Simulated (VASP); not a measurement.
Here is a VASP 6.6.1 calculation.

POSCAR

```
VPtO2
1.0
    2.7810354817      0.0000002695      0.0000000763
   -1.3905179743      2.4084472412      0.0000006955
   -1.3905179937      0.8028137147      6.3770088685
Pt O V
1 2 1
Direct
    0.0000000000      0.0000000000      0.0000000000
    0.1065678172      0.8934321828      0.3197034516
    0.8934321828      0.1065678172      0.6802965484
    0.5000000000      0.5000000000      0.5000000000
```

INCAR.step1

```
SYSTEM = VPtO2
PREC = Accurate
ENCUT = 520
ISMEAR = 1
SIGMA = 0.0137
LREAL = .False.
LASPH = .True.
NELM = 100
NBANDS = 26
GGA = PE
ALGO = Normal
EDIFF = 1E-4
LWAVE = .True.
LCHARG = .False.
```

The input INCAR.step2:

```
SYSTEM = VPtO2
PREC = Accurate
ENCUT = 520
EDIFF = 1E-7
ISMEAR = 1
SIGMA = 0.0137
LREAL = .False.
LASPH = .True.
NELM = 100
ALGO = Normal
ISIF = 2
LWAVE = .False.
LCHARG = .False.
METAGGA = R2SCAN
LMIXTAU = .True.
NBANDS = 26
ISTART = 1
```

KPOINTS

```
regular mesh
0
Gamma
  8 8 8
  0 0 0
```

Potentials or basis: VASP PAW PBE potentials, release 64 (Pt, O, V_sv).

Launch:

```bash
$ cat potpaw_PBE.64/Pt/POTCAR potpaw_PBE.64/O/POTCAR potpaw_PBE.64/V_sv/POTCAR > POTCAR
$ cp INCAR.step1 INCAR
$ mpirun -np 1 vasp_std > vasp.out
$ cp INCAR.step2 INCAR
$ mpirun -np 1 vasp_std > vasp.out
```

(1) What does it give for the band gap on the k mesh?

(2) Predict the pressure.

## Answers

(1) zero (an odd number of electrons rules out a gap without spin polarisation).

(2) 1.4 GPa.

Caveat: the PAW data sets were made with another functional, which shifts forces and pressure a little; spin-orbit coupling is left out, which moves the levels of the heavy elements; an odd number of electrons without spin polarisation forces a metal; a magnetic or distorted state may lie lower; the run has no spin polarisation; semilocal functionals often make such compounds metallic where correlation or magnetic order opens a gap, which also shifts bond lengths.

Timing: the r2SCAN single point behind this (4 atoms in its input) took 4.3 min (wall time) on one MPI rank of Intel Xeon Platinum 8488C (Sapphire Rapids). The host was shared with other jobs, which can slow a run.
